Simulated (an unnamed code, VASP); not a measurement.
Ba: VASP beside the unnamed code

```
Ba
1.0
     7.06156    0.00000    0.00000
    -1.07685    4.64994    0.00000
     0.37006   -0.55349    4.76468
Ba
2
Direct
  0.97869 0.10150 0.21610
  0.45384 0.18423 0.14540
```

Alike in both runs: task relaxation of cell and atoms; functional PBE; k mesh 4 × 4 × 4; occupations gaussian, width 0.1 eV; no spin polarisation.

|  | VASP | unnamed code |
| --- | --- | --- |
| version | VASP 6.6.1 | unnamed code |
| potentials or method | VASP PAW PBE potentials, release 64 (Ba_sv) | scalar-relativistic, plane waves, PAW |
| plane-wave cutoff (eV) | 600 | 420 |
| valence electrons in the cell | 20 | 20 |

```csv
,VASP,unnamed code,unnamed code less VASP
"gap on the k mesh at the Fermi level, each at its own relaxed structure (eV)",none,none,-
relaxed volume (Å³/atom),64.51,64.12,-0.390
relaxed length of the cell vector where the two differ most in proportion (Å),4.778,4.392,-0.3859
```

A gap of «none» marks a metal or a gap that the smearing closes. One of these differences is far larger than is usual between the two programs; its cause wasn't traced.

Spin-orbit coupling is off throughout. Noted on VASP's run: the volume moved by over 15 %.
